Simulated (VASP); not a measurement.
# Cu3H (Pm-3m) in VASP: single point with PBE

Aim: the single point of Cu3H with PBE.

Everything below comes from runs of VASP 6.6.1. Logs are shortened: lines on timing, memory, paths and dates and some standing lists are left out, and cuts for length are marked.

### 1 The cell of the first run

It takes space group Pm-3m (No. 221, cubic). The conventional cell has a = 3.514 Å, b = 3.514 Å, c = 3.514 Å, α = 90.00°, β = 90.00°, γ = 90.00°. Cu (site symmetry 4/mmm) has 8 Cu at 2.48 Å and 4 H at 2.48 Å within 3.3 Å. H (site symmetry m-3m) has 12 Cu at 2.48 Å within 3.3 Å.

### 2 Single point, PBE

Input file INCAR:

```
SYSTEM = Cu3H
PREC     = Accurate       ! precision mode
ENCUT    = 600            ! plane-wave cutoff, eV
EDIFF    = 1E-6           ! SCF threshold, eV
ISMEAR   = 0              ! smearing method
SIGMA    = 0.1            ! smearing width, eV
LREAL    = .False.        ! projectors in reciprocal space
LASPH    = .True.         ! aspherical terms in the spheres
NELM     = 120            ! most SCF steps
ALGO     = Normal         ! electronic algorithm
ISIF     = 2              ! what is computed and relaxed
LWAVE    = .False.        ! write WAVECAR
LCHARG   = .False.        ! write CHGCAR
GGA      = PE             ! functional
NBANDS   = 25             ! bands
GGA_COMPAT= .False.
```

Input file KPOINTS:

```
regular mesh
0
Gamma
  6 6 6
  0 0 0
```

Input file POSCAR:

```
Cu3H
1.0
    3.5142363836      0.0000000000      0.0000000000
    0.0000000000      3.5142363836      0.0000000000
    0.0000000000      0.0000000000      3.5142363836
Cu H
3 1
Direct
    0.0000000000      0.5000000000      0.5000000000
    0.5000000000      0.0000000000      0.5000000000
    0.5000000000      0.5000000000      0.0000000000
    0.0000000000      0.0000000000      0.0000000000
```

Potentials or basis: VASP PAW PBE potentials, release 64 (Cu, H).

On the command line:

```bash
$ cat potpaw_PBE.64/Cu/POTCAR potpaw_PBE.64/H/POTCAR > POTCAR
$ mpirun -np 1 vasp_std > vasp.out
```

OUTCAR:

```text
SYSTEM = Cu3H
   PREC = Accurate
   ENCUT = 600
   EDIFF = 1E-6
   ISMEAR = 0
   LREAL = .False.
   LASPH = .True.
   NELM = 120
   ISIF = 2
   GGA = PE

 ion  position               nearest neighbor table
   1  0.000  0.500  0.500-   2 2.48   3 2.48   3 2.48   2 2.48   2 2.48   3 2.48   3 2.48   2 2.48

   2  0.500  0.000  0.500-   1 2.48   3 2.48   3 2.48   1 2.48   3 2.48   3 2.48   1 2.48   1 2.48

   3  0.500  0.500  0.000-   1 2.48   2 2.48   1 2.48   2 2.48   2 2.48   2 2.48   1 2.48   1 2.48

   4  0.000  0.000  0.000-

  LATTYP: Found a simple cubic cell.
 ALAT       =     3.5142363836

  Lattice vectors:

 A1 = (   3.5142363836,   0.0000000000,   0.0000000000)
 A2 = (   0.0000000000,   3.5142363836,   0.0000000000)
 A3 = (   0.0000000000,   0.0000000000,   3.5142363836)

Analysis of symmetry for initial positions (statically):
=====================================================================
 Subroutine PRICEL returns:
 Original cell was already a primitive cell.

 Routine SETGRP: Setting up the symmetry group for a
 simple cubic supercell.

 Subroutine GETGRP returns: Found 48 space group operations
 (whereof 48 operations were pure point group operations)
 out of a pool of 48 trial point group operations.

The static configuration has the point symmetry O_h .

Analysis of symmetry for dynamics (positions and initial velocities):
=====================================================================
 Subroutine PRICEL returns:
 Original cell was already a primitive cell.

 Routine SETGRP: Setting up the symmetry group for a
 simple cubic supercell.

 Subroutine GETGRP returns: Found 48 space group operations
 (whereof 48 operations were pure point group operations)
 out of a pool of 48 trial point group operations.

The dynamic configuration has the point symmetry O_h .

 Subroutine INISYM returns: Found 48 space group operations
 (whereof 48 operations are pure point group operations),
 and found     1 'primitive' translations

----------------------------------------------------------------------------------------

                                     Primitive cell

  volume of cell :      43.4003

  direct lattice vectors                    reciprocal lattice vectors
     3.514236384  0.000000000  0.000000000     0.284556840  0.000000000  0.000000000
     0.000000000  3.514236384  0.000000000     0.000000000  0.284556840  0.000000000
     0.000000000  0.000000000  3.514236384     0.000000000  0.000000000  0.284556840

  length of vectors
     3.514236384  3.514236384  3.514236384     0.284556840  0.284556840  0.284556840

  position of ions in fractional coordinates (direct lattice)
     0.000000000  0.500000000  0.500000000
     0.500000000  0.000000000  0.500000000
     0.500000000  0.500000000  0.000000000
     0.000000000  0.000000000  0.000000000

  ion indices of the primitive-cell ions
   primitive index   ion index
                 1           1
                 2           2
                 3           3
                 4           4

----------------------------------------------------------------------------------------

 KPOINTS: regular mesh

Automatic generation of k-mesh.
 Grid dimensions read from file:
 generate k-points for:    6    6    6

 Generating k-lattice:

  Cartesian coordinates                     Fractional coordinates (reciprocal lattice)
     0.047426140  0.000000000  0.000000000     0.166666667  0.000000000  0.000000000
     0.000000000  0.047426140  0.000000000     0.000000000  0.166666667  0.000000000
     0.000000000  0.000000000  0.047426140     0.000000000  0.000000000  0.166666667

  Length of vectors
     0.047426140  0.047426140  0.047426140

  Shift w.r.t. Gamma in fractional coordinates (k-lattice)
     0.000000000  0.000000000  0.000000000

 Subroutine IBZKPT returns following result:
 ===========================================

 Found     20 irreducible k-points:

 Following reciprocal coordinates:
            Coordinates               Weight
  0.000000  0.000000  0.000000      1.000000
  0.166667  0.000000  0.000000      6.000000
  0.333333  0.000000  0.000000      6.000000
  0.500000  0.000000  0.000000      3.000000
  0.166667  0.166667  0.000000     12.000000
  0.333333  0.166667  0.000000     24.000000
[... 12 lines left out ...]
  0.500000  0.500000  0.333333      6.000000
  0.500000  0.500000  0.500000      1.000000
   k-points           NKPTS =     20   k-points in BZ     NKDIM =     20   number of bands    NBANDS=     25
   number of dos      NEDOS =    301   number of ions     NIONS =      4
   total plane-waves  NPLWV =  21952
   dimension x,y,z NGX =    28 NGY =   28 NGZ =   28
   dimension x,y,z NGXF=    56 NGYF=   56 NGZF=   56
   ions per type =               3   1
   NGX,Y,Z   is equivalent  to a cutoff of  13.25, 13.25, 13.25 a.u.
   NGXF,Y,Z  is equivalent  to a cutoff of  26.49, 26.49, 26.49 a.u.
 SYSTEM =  Cu3H
   PREC   = accura    normal or accurate (medium, high low for compatibility)
   ISTART =      0    job   : 0-new  1-cont  2-samecut
   ICHARG =      2    charge: 1-file 2-atom 10-const
   ISPIN  =      1    spin polarized calculation?
   LNONCOLLINEAR =      F non collinear calculations
   LSORBIT =      F    spin-orbit coupling
   LASPH  =      T    aspherical Exc in radial PAW
   ENCUT  =  600.0 eV  44.10 Ry    6.64 a.u.   7.02  7.02  7.02*2*pi/ulx,y,z
   NELM   =    120;   NELMIN=  2; NELMDL= -5     # of ELM steps
   EDIFF  = 0.1E-05   stopping-criterion for ELM
   LREAL  =      F    real-space projection
   EDIFFG = 0.1E-04   stopping-criterion for IOM
   NSW    =      0    number of steps for IOM
   IBRION =     -1    ionic relax: 0-MD 1-quasi-New 2-CG
   NFREE  =      0    steps in history (QN), initial steepest desc. (CG)
   ISIF   =      2    stress and relaxation
   ISYM   =      2    0-nonsym 1-usesym 2-fastsym
   POTIM  = 0.5000    time-step for ionic-motion
   TEBEG  =    0.0;   TEEND  =   0.0 temperature during run
   PSTRESS=    0.0 pullay stress
   NELECT =      34.0000    total number of electrons
   NUPDOWN=      -1.0000    fix difference up-down
   EMIN   =  10.00;   EMAX   =-10.00  energy-range for DOS
   EFERMI =   0.00;   METHOD = LEGACY
   ISMEAR =     0;   SIGMA  =   0.10  broadening in eV -4-tet -1-fermi 0-gaus
   EFERMI_NEDOS =   21; number of points for ismear=-14 and -15
   IALGO  =     38    algorithm
   IMIX   =      4    mixing-type and parameters
     AMIX     =   0.40;   BMIX     =  1.00
     AMIX_MAG =   1.60;   BMIX_MAG =  1.00
  volume/ion in A,a.u.               =      10.85        73.22
  Fermi-wavevector in a.u.,A,eV,Ry     =   1.509165  2.851909 30.988359  2.277580
  Thomas-Fermi vector in A             =   2.619524
   LORBIT       =      0    0 simple, 1 ext, 2 COOP (PROOUT), +10 PAW based schemes
   GGA     = PE    functional components
   LHFCALC =     F    Hartree Fock is set to
   AEXX    =    0.0000 exact exchange contribution
   IVDW    =     0    specifies the selected vdW correction
   LEPSILON=     F    determine dielectric tensor
   LRPA    =     F    only Hartree local field effects (RPA)
 non-spin polarized calculation
 Gauss-broadening in eV      SIGMA  =   0.10
  energy-cutoff  :      600.00
  volume of cell :       43.40
 maximum number of plane-waves:      1472
   NGX = 15   NGY = 15   NGZ = 15

 number of electron      34.0000034 magnetization

 Free energy of the ion-electron system (eV)
  ---------------------------------------------------
  ext. energy  EPLUGINS =         0.00000000
  ---------------------------------------------------
  free energy    TOTEN  =       -12.79970648 eV

  energy without entropy =      -12.79667107  energy(sigma->0) =      -12.79818878

 E-fermi :   6.3117     XC(G=0): -11.8688

 val. band max:        6.2083746830   @ k =   0.1667   0.0000   0.0000
 cond. band min:       6.3925526201   @ k =   0.5000   0.5000   0.0000
 fundamental gap:      0.1841779371
 Fermi energy:         6.3116961222

 k-point     1 :       0.0000    0.0000    0.0000
  band No.  band energies     occupation
      1      -3.2950      2.00000
      2       0.7178      2.00000
      3       1.9190      2.00000
      4       1.9190      2.00000
      5       1.9190      2.00000
      6       2.0550      2.00000
[... 17 lines left out ...]
     24      21.0696      0.00000
     25      21.1041      0.00000

 k-point     2 :       0.1667    0.0000    0.0000
  band No.  band energies     occupation
      1      -2.9510      2.00000
      2       0.8157      2.00000
      3       1.9647      2.00000
      4       2.0118      2.00000
      5       2.0118      2.00000
      6       2.0302      2.00000
[... 17 lines left out ...]
     24      18.9853      0.00000
     25      18.9853      0.00000

 k-point     3 :       0.3333    0.0000    0.0000
  band No.  band energies     occupation
      1      -1.9539      2.00000
      2       0.7599      2.00000
      3       1.8855      2.00000
      4       2.0652      2.00000
      5       2.2829      2.00000
      6       2.2829      2.00000
[... 17 lines left out ...]
     24      16.2365      0.00000
     25      17.5730      0.00000

 k-point     4 :       0.5000    0.0000    0.0000
  band No.  band energies     occupation
      1      -0.5852      2.00000
      2      -0.3418      2.00000
      3       1.8758      2.00000
      4       2.1215      2.00000
      5       2.5881      2.00000
      6       2.5881      2.00000
[... 17 lines left out ...]
     24      15.7642      0.00000
     25      16.4768      0.00000
[... 365 lines left out ...]
 k-point    18 :       0.5000    0.3333    0.3333
  band No.  band energies     occupation
      1       0.4664      2.00000
      2       1.1986      2.00000
      3       1.5900      2.00000
      4       1.8551      2.00000
      5       2.7727      2.00000
      6       2.8786      2.00000
[... 17 lines left out ...]
     24      22.6195      0.00000
     25      24.3298      0.00000

 k-point    19 :       0.5000    0.5000    0.3333
  band No.  band energies     occupation
      1       0.5159      2.00000
      2       1.4969      2.00000
      3       1.4969      2.00000
      4       1.5042      2.00000
      5       2.8923      2.00000
      6       2.8923      2.00000
[... 17 lines left out ...]
     24      23.7779      0.00000
     25      25.9265      0.00000

 k-point    20 :       0.5000    0.5000    0.5000
  band No.  band energies     occupation
      1       0.4514      2.00000
      2       1.4330      2.00000
      3       1.4330      2.00000
      4       1.4330      2.00000
      5       2.9114      2.00000
      6       2.9114      2.00000
[... 17 lines left out ...]
     24      25.7402      0.00000
     25      28.9332      0.00000

------------------------ aborting loop because EDIFF is reached ----------------------------------------

  FORCE on cell =-STRESS in cart. coord.  units (eV):
  Direction    XX          YY          ZZ          XY          YZ          ZX
  --------------------------------------------------------------------------------------
  -------------------------------------------------------------------------------------
  Total       -0.6101348     -0.6101348     -0.6101348      0.0000000     -0.0000000      0.0000000
  in kB      -22.5238942    -22.5238942    -22.5238942      0.0000000     -0.0000000      0.0000000
  external PRESSURE =     -22.5238942 kB  Pullay stress =       0.0000000 kB

 VOLUME and BASIS-vectors are now :
 -----------------------------------------------------------------------------
  energy-cutoff  :      600.00
  volume of cell :       43.40
      direct lattice vectors                 reciprocal lattice vectors
     3.514236384  0.000000000  0.000000000     0.284556840  0.000000000  0.000000000
     0.000000000  3.514236384  0.000000000     0.000000000  0.284556840  0.000000000
     0.000000000  0.000000000  3.514236384     0.000000000  0.000000000  0.284556840

 POSITION                                       TOTAL-FORCE (eV/Angst)
 -----------------------------------------------------------------------------------
      0.00000      1.75712      1.75712         0.000000      0.000000      0.000000
      1.75712      0.00000      1.75712         0.000000      0.000000      0.000000
      1.75712      1.75712      0.00000         0.000000      0.000000      0.000000
      0.00000      0.00000      0.00000         0.000000      0.000000      0.000000
 -----------------------------------------------------------------------------------
    total drift:                                0.000000      0.000000      0.000000

  FREE ENERGIE OF THE ION-ELECTRON SYSTEM (eV)
  ---------------------------------------------------
  free  energy   TOTEN  =       -12.7997064843 eV

  energy  without entropy=      -12.7966710679  energy(sigma->0) =      -12.79818878
```

Run time: 25 s. Hardware: 1 thread of Intel Xeon 8481C, shared host; peak memory 0.16 GiB.

What came out:

- Free energy: -12.7997 eV
- Pressure: -2.3 GPa
- Band gap on the k mesh: zero (bands 17 and 18 overlap by 1.93 eV)

The gap in the log of VASP goes by the Fermi energy; the results here count the filled bands.